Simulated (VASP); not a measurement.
# LiH (P3m1) in VASP: a series of runs, part 2 of 2

VASP 6.6.1. The steps go on from the part before.

## 3. Single point, PBEsol (the distance across one plane changed)

Input file INCAR:

```
SYSTEM = LiH
PREC = Accurate
ENCUT = 520
EDIFF = 1E-6
ISMEAR = 0
SIGMA = 0.05
LREAL = .FALSE.
LASPH = .TRUE.
NELM = 80
ALGO = Normal
ISIF = 2
LWAVE = .FALSE.
LCHARG = .FALSE.
GGA = PS
NBANDS = 24
```

Input file KPOINTS:

```
Automatic mesh
0
G
  9 9 2
  0 0 0
```

Input file POSCAR:

```
LiH
1.0
    1.9895719486     -1.9895719486      0.0000000000
    1.9895719486      0.0000000000     -1.9895719486
    7.7850827134      7.7850827134      7.7850827134
Li H
6 6
Direct
    1.0000000000      0.0000000000      0.3833431233
    0.3333333333      0.3333333333      0.2129684019
    0.6666666667      0.6666666667      0.5537178448
    1.0000000000      1.0000000000      0.8944672878
    0.3333333333      0.3333333333      0.7240925663
    0.6666666667      0.6666666667      0.0425936804
    0.6666666667      0.6666666667      0.2981557626
    0.0000000000      0.0000000000      0.1277810411
    0.3333333333      0.3333333333      0.4685304841
    0.6666666667      0.6666666667      0.8092799270
    1.0000000000      1.0000000000      0.6389052056
    0.3333333333      0.3333333333      0.9796546485
```

Potentials or basis: VASP PAW PBE potentials, release 64 (Li_sv, H).

The run is started by

```bash
$ cat potpaw_PBE.64/Li_sv/POTCAR potpaw_PBE.64/H/POTCAR > POTCAR
$ mpirun -np 1 vasp_std > vasp.out
```

OUTCAR:

```text
SYSTEM = LiH
   PREC = Accurate
   ENCUT = 520
   EDIFF = 1E-6
   ISMEAR = 0
   LREAL = .FALSE.
   LASPH = .TRUE.
   NELM = 80
   ISIF = 2
   GGA = PS

 ion  position               nearest neighbor table
   1  0.000  0.000  0.383-
   2  0.333  0.333  0.213-
   3  0.667  0.667  0.554-
   4  0.000  0.000  0.894-   6 2.57   6 2.57   6 2.57
   5  0.333  0.333  0.724-
   6  0.667  0.667  0.043-   4 2.57   4 2.57   4 2.57
   7  0.667  0.667  0.298-
   8  0.000  0.000  0.128-
   9  0.333  0.333  0.469-
  10  0.667  0.667  0.809-
  11  0.000  0.000  0.639-
  12  0.333  0.333  0.980-

  LATTYP: Found a hexagonal cell.
 ALAT       =     2.8136796330
 C/A-ratio  =     4.7923575387

  Lattice vectors:

 A1 = (  -1.9895719486,   0.0000000000,   1.9895719486)
 A2 = (   1.9895719486,  -1.9895719486,   0.0000000000)
 A3 = (   7.7850827134,   7.7850827134,   7.7850827134)

Analysis of symmetry for initial positions (statically):
=====================================================================
 Subroutine PRICEL returns:
 Original cell was already a primitive cell.

 Routine SETGRP: Setting up the symmetry group for a
 hexagonal supercell.

 Subroutine GETGRP returns: Found  6 space group operations
 (whereof  6 operations were pure point group operations)
 out of a pool of 24 trial point group operations.

The static configuration has the point symmetry C_3v.

Analysis of symmetry for dynamics (positions and initial velocities):
=====================================================================
 Subroutine PRICEL returns:
 Original cell was already a primitive cell.

 Routine SETGRP: Setting up the symmetry group for a
[... 149 lines left out ...]
   LORBIT       =      0    0 simple, 1 ext, 2 COOP (PROOUT), +10 PAW based schemes
   GGA     = PS    functional components
   LHFCALC =     F    Hartree Fock is set to
   AEXX    =    0.0000 exact exchange contribution
   IVDW    =     0    specifies the selected vdW correction
   LEPSILON=     F    determine dielectric tensor
   LRPA    =     F    only Hartree local field effects (RPA)
 non-spin polarized calculation
 Gauss-broadening in eV      SIGMA  =   0.05
  energy-cutoff  :      520.00
  volume of cell :       92.45
 maximum number of plane-waves:      2514
 NGX is ok and might be reduce to    24

 number of electron      23.9999993 magnetization

 Free energy of the ion-electron system (eV)
  ---------------------------------------------------
  ext. energy  EPLUGINS =         0.00000000
  ---------------------------------------------------
  free energy    TOTEN  =       -36.58773179 eV

  energy without entropy =      -36.58773179  energy(sigma->0) =      -36.58773179

 E-fermi :   0.7231     XC(G=0):  -8.7528

 val. band max:        0.3317297323   @ k =  -0.4444   0.1111   0.0000
 cond. band min:       3.2859627115   @ k =  -0.4444   0.1111   0.0000
 fundamental gap:      2.9542329793
 Fermi energy:         0.7230917392

 k-point     1 :       0.0000    0.0000    0.0000
  band No.  band energies     occupation
      1     -43.6110      2.00000
      2     -43.4418      2.00000
      3     -43.3101      2.00000
      4     -43.1815      2.00000
      5     -43.1122      2.00000
      6     -43.0528      2.00000
[... 637 lines left out ...]
     23       7.5880      0.00000
     24       7.9647      0.00000

------------------------ aborting loop because EDIFF is reached ----------------------------------------

  FORCE on cell =-STRESS in cart. coord.  units (eV):
  Direction    XX          YY          ZZ          XY          YZ          ZX
  --------------------------------------------------------------------------------------
  -------------------------------------------------------------------------------------
  Total        0.4943047      0.4943047      0.4943047      0.3093670      0.3093670      0.3093670
  in kB        8.5664636      8.5664636      8.5664636      5.3614312      5.3614312      5.3614312
  external PRESSURE =       8.5664636 kB  Pullay stress =       0.0000000 kB

 VOLUME and BASIS-vectors are now :
 -----------------------------------------------------------------------------
  energy-cutoff  :      520.00
  volume of cell :       92.45
      direct lattice vectors                 reciprocal lattice vectors
     1.989571949 -1.989571949  0.000000000     0.167540226 -0.335080451  0.167540226
     1.989571949  0.000000000 -1.989571949     0.167540226  0.167540226 -0.335080451
     7.785082713  7.785082713  7.785082713     0.042816929  0.042816929  0.042816929

 POSITION                                       TOTAL-FORCE (eV/Angst)
 -----------------------------------------------------------------------------------
      2.98436      2.98436      2.98436        -0.031621     -0.031621     -0.031621
      2.98436      0.99479      0.99479        -0.034360     -0.034360     -0.034360
      6.96350      2.98436      2.98436        -0.033240     -0.033240     -0.033240
      6.96350      6.96350      6.96350        -0.203133     -0.203133     -0.203133
      6.96350      4.97393      4.97393        -0.035508     -0.035508     -0.035508
      2.98436     -0.99479     -0.99479         0.495207      0.495207      0.495207
      4.97393      0.99479      0.99479         0.035328      0.035328      0.035328
      0.99479      0.99479      0.99479         0.049059      0.049059      0.049059
      4.97393      2.98436      2.98436         0.032918      0.032918      0.032918
      8.95307      4.97393      4.97393         0.038312      0.038312      0.038312
      4.97393      4.97393      4.97393         0.032299      0.032299      0.032299
      8.95307      6.96350      6.96350        -0.345261     -0.345261     -0.345261
 -----------------------------------------------------------------------------------
    total drift:                               -0.000054     -0.000055     -0.000055

  FREE ENERGIE OF THE ION-ELECTRON SYSTEM (eV)
  ---------------------------------------------------
  free  energy   TOTEN  =       -36.5877317871 eV

  energy  without entropy=      -36.5877317871  energy(sigma->0) =      -36.58773179
```

OSZICAR:

```text
N       E                     dE             d eps       ncg     rms          rms(c)
DAV:   1     0.114629994356E+03    0.11463E+03   -0.10260E+04  1152   0.106E+03
DAV:   2    -0.145051049047E+02   -0.12914E+03   -0.12330E+03  1240   0.280E+02
DAV:   3    -0.370896733784E+02   -0.22585E+02   -0.22373E+02  2216   0.619E+01
DAV:   4    -0.379295302901E+02   -0.83986E+00   -0.83897E+00  1568   0.203E+01
DAV:   5    -0.379724203635E+02   -0.42890E-01   -0.42889E-01  1872   0.326E+00    0.666E+00
DAV:   6    -0.369261693695E+02    0.10463E+01   -0.56774E-01  1488   0.300E+00    0.338E+00
DAV:   7    -0.365681364535E+02    0.35803E+00   -0.86317E-01  1576   0.361E+00    0.502E-01
DAV:   8    -0.365881291277E+02   -0.19993E-01   -0.15609E-01  1632   0.180E+00    0.247E-01
DAV:   9    -0.365878163806E+02    0.31275E-03   -0.31994E-03  1640   0.321E-01    0.181E-01
DAV:  10    -0.365877400872E+02    0.76293E-04   -0.75153E-04  1688   0.161E-01    0.508E-02
DAV:  11    -0.365877358717E+02    0.42155E-05   -0.12348E-04  1696   0.722E-02    0.205E-02
DAV:  12    -0.365877321780E+02    0.36937E-05   -0.86475E-06  1896   0.177E-02    0.516E-03
DAV:  13    -0.365877317871E+02    0.39085E-06   -0.30354E-06  1592   0.110E-02
   1 F= -.36587732E+02 E0= -.36587732E+02  d E =-.433666E-29
```

It took 48 s on 1 thread of Oxide Virtual Turin-like, shared host; peak memory 0.19 GiB.

Results:

```
Free energy            : -36.5877 eV
Largest force          : 0.858 eV/Å
Band gap on the k mesh : 2.95 eV
```

Forces in eV/Å, atoms in the order of the input:
```
Li  -0.032 -0.032 -0.032
Li  -0.034 -0.034 -0.034
Li  -0.033 -0.033 -0.033
Li  -0.203 -0.203 -0.203
Li  -0.036 -0.036 -0.036
Li   0.495  0.495  0.495
H    0.035  0.035  0.035
H    0.049  0.049  0.049
H    0.033  0.033  0.033
H    0.038  0.038  0.038
H    0.032  0.032  0.032
H   -0.345 -0.345 -0.345
```

Levels at points of the mesh, in eV from the valence-band top:
| k point | band 10 | band 11 | band 12 | band 13 | band 14 | band 15 |
| --- | --- | --- | --- | --- | --- | --- |
| (0.00, 0.00, 0.00) | -3.83 | -3.65 | -2.56 | 4.93 | 7.44 | 7.70 |
| (0.00, 0.00, 0.50) | -4.46 | -3.11 | -2.78 | 5.50 | 5.84 | 10.04 |

Caveat: the cell differs from its parent crystal (the distance across one plane changed); the cutoff is under 1.25 times the usual one of these potentials, so pressure, stress and relaxed cells hold a basis-set (Pulay) error; the PAW data sets were made with another functional, which shifts forces and pressure a little.

## 4. Single point, PBEsol (the distance across one plane changed)

Input file INCAR:

```
  PREC = Accurate
  ENCUT = 520
  EDIFF = 1E-6
  ISMEAR = 0
  SIGMA = 0.05
  LREAL = False
  LASPH = True
  NELM = 100
  ALGO = Normal
  ISIF = 2
  LWAVE = False
  LCHARG = True
  GGA = PS
  LELF = True
  LVHAR = True
  NBANDS = 24
```

Input file KPOINTS:

```
Automatic mesh
0
Gamma
  9 9 2
```

Input file POSCAR:

```
LiH
1.0
    1.9895719486     -1.9895719486      0.0000000000
    1.9895719486      0.0000000000     -1.9895719486
    8.2469629288      8.2469629288      8.2469629288
Li H
6 6
Direct
    1.0000000000      0.0000000000      0.3618735707
    0.3333333333      0.3333333333      0.2010408726
    0.6666666667      0.6666666667      0.5227062689
    1.0000000000      1.0000000000      0.8443716651
    0.3333333333      0.3333333333      0.6835389670
    0.6666666667      0.6666666667      0.0402081745
    0.6666666667      0.6666666667      0.2814572217
    0.0000000000      0.0000000000      0.1206245236
    0.3333333333      0.3333333333      0.4422899198
    0.6666666667      0.6666666667      0.7639553160
    1.0000000000      1.0000000000      0.6031226179
    0.3333333333      0.3333333333      0.9247880141
```

The run is started by

```bash
$ cat potpaw_PBE.64/Li_sv/POTCAR potpaw_PBE.64/H/POTCAR > POTCAR
$ mpirun -np 1 vasp_std > vasp.out
```

It took 77 s on 1 thread of Oxide Virtual Turin-like, shared host; peak memory 0.21 GiB.

It converged, with:

```yaml
Free_energy: -36.4496 eV
Largest_force: 0.892 eV/Å
Band_gap_on_the_k_mesh: 2.61 eV
```

Forces in eV/Å, atoms in the order of the input:
```
Li   0.067  0.067  0.067
Li   0.070  0.070  0.070
Li   0.068  0.068  0.068
Li   0.235  0.235  0.235
Li   0.072  0.072  0.072
Li  -0.515 -0.515 -0.515
H   -0.070 -0.070 -0.070
H   -0.082 -0.082 -0.082
H   -0.067 -0.067 -0.067
H   -0.066 -0.066 -0.066
H   -0.067 -0.067 -0.067
H    0.355  0.355  0.355
```

Levels at points of the mesh, in eV from the valence-band top:
| k point | band 9 | band 10 | band 11 | band 12 | band 13 | band 14 | band 15 | band 16 |
| --- | --- | --- | --- | --- | --- | --- | --- | --- |
| (0.00, 0.00, 0.00) | -5.05 | -4.17 | -3.82 | -2.91 | 3.88 | 6.07 | 6.71 | 11.02 |
| (0.00, 0.00, 0.50) | -4.85 | -4.50 | -3.52 | -3.02 | 4.15 | 5.11 | 8.37 | 8.95 |

Caveat: the cell differs from its parent crystal (the distance across one plane changed); the cutoff is under 1.25 times the usual one of these potentials, so pressure, stress and relaxed cells hold a basis-set (Pulay) error; the PAW data sets were made with another functional, which shifts forces and pressure a little. A k mesh can miss the band edges.

## 5. Single point, PBEsol (the distance across one plane changed)

Input file INCAR:

```
PREC     = Accurate       # precision mode
ENCUT    = 520            # plane-wave cutoff, eV
EDIFF    = 1E-7           # SCF threshold, eV
ISMEAR   = 0              # smearing method
SIGMA    = 0.05           # smearing width, eV
LREAL    = F              # projectors in reciprocal space
LASPH    = T              # aspherical terms in the spheres
NELM     = 80             # most SCF steps
ALGO     = Normal         # electronic algorithm
ISIF     = 2              # what is computed and relaxed
LWAVE    = F              # write WAVECAR
LCHARG   = F              # write CHGCAR
GGA      = PS             # functional
NBANDS   = 24             # bands
```

Input file KPOINTS:

```
regular mesh
0
Gamma
  9 9 2
```

Input file POSCAR:

```
LiH
1.0
    1.9895719486     -1.9895719486      0.0000000000
    1.9895719486      0.0000000000     -1.9895719486
    8.3913004961      8.3913004961      8.3913004961
Li H
6 6
Direct
    1.0000000000      0.0000000000      0.3556490349
    0.3333333333      0.3333333333      0.1975827972
    0.6666666667      0.6666666667      0.5137152726
    1.0000000000      1.0000000000      0.8298477481
    0.3333333333      0.3333333333      0.6717815103
    0.6666666667      0.6666666667      0.0395165594
    0.6666666667      0.6666666667      0.2766159160
    0.0000000000      0.0000000000      0.1185496783
    0.3333333333      0.3333333333      0.4346821537
    0.6666666667      0.6666666667      0.7508146292
    1.0000000000      1.0000000000      0.5927483915
    0.3333333333      0.3333333333      0.9088808669
```

The run is started by

```bash
$ cat potpaw_PBE.64/Li_sv/POTCAR potpaw_PBE.64/H/POTCAR > POTCAR
$ mpirun -np 1 vasp_std > vasp.out
```

Run time: 93 s. Hardware: 1 thread of Oxide Virtual Turin-like, shared host; peak memory 0.2 GiB.

It converged, with:

```yaml
Free_energy: -36.1757 eV
Largest_force: 1.067 eV/Å
Band_gap_on_the_k_mesh: 2.10 eV
```

Forces on the atoms (eV/Å):
```
Li   0.101  0.101  0.101
Li   0.106  0.106  0.106
Li   0.102  0.102  0.102
Li   0.313  0.313  0.313
Li   0.109  0.109  0.109
Li  -0.616 -0.616 -0.616
H   -0.106 -0.106 -0.106
H   -0.123 -0.123 -0.123
H   -0.102 -0.102 -0.102
H   -0.098 -0.098 -0.098
H   -0.100 -0.100 -0.100
H    0.415  0.415  0.415
```

Levels at points of the mesh, in eV from the valence-band top:
| k point | band 10 | band 11 | band 12 | band 13 | band 14 | band 15 |
| --- | --- | --- | --- | --- | --- | --- |
| (0.00, 0.00, 0.00) | -4.53 | -3.98 | -3.03 | 3.02 | 5.38 | 6.26 |
| (0.00, 0.00, 0.50) | -4.69 | -3.82 | -3.09 | 3.17 | 4.70 | 7.61 |

Caveat: the cell differs from its parent crystal (the distance across one plane changed); the cutoff is under 1.25 times the usual one of these potentials, so pressure, stress and relaxed cells hold a basis-set (Pulay) error; the PAW data sets were made with another functional, which shifts forces and pressure a little. A k mesh can miss the band edges.

## 6. Summary

```tsv
cell	gap on the mesh (eV)	largest force (eV/Å)
a = 2.814, b = 2.814, c = 15.784 Å, angles 90.0, 90.0, 60.0°, 12 atoms	none	0.63
a = 2.814, b = 2.814, c = 13.484 Å, angles 90.0, 90.0, 60.0°, 12 atoms	2.95	0.86
a = 2.814, b = 2.814, c = 14.284 Å, angles 90.0, 90.0, 60.0°, 12 atoms	2.61	0.89
a = 2.814, b = 2.814, c = 14.534 Å, angles 90.0, 90.0, 60.0°, 12 atoms	2.10	1.07
```

Alike in all rows: task single point; level PBEsol; potentials or basis VASP PAW PBE potentials, release 64 (Li_sv, H); no spin polarisation; k mesh 9 × 9 × 2; cutoff (eV) 520; smearing gaussian 0.05 eV.

Caveats: the cutoff is under 1.25 times the usual one of these potentials, so pressure, stress and relaxed cells hold a basis-set (Pulay) error; the PAW data sets were made with another functional, which shifts forces and pressure a little.

Total energies depend on the potentials used, so only differences within one code and one set of settings carry meaning.

The gap in the log of VASP goes by the Fermi energy; the results here count the filled bands.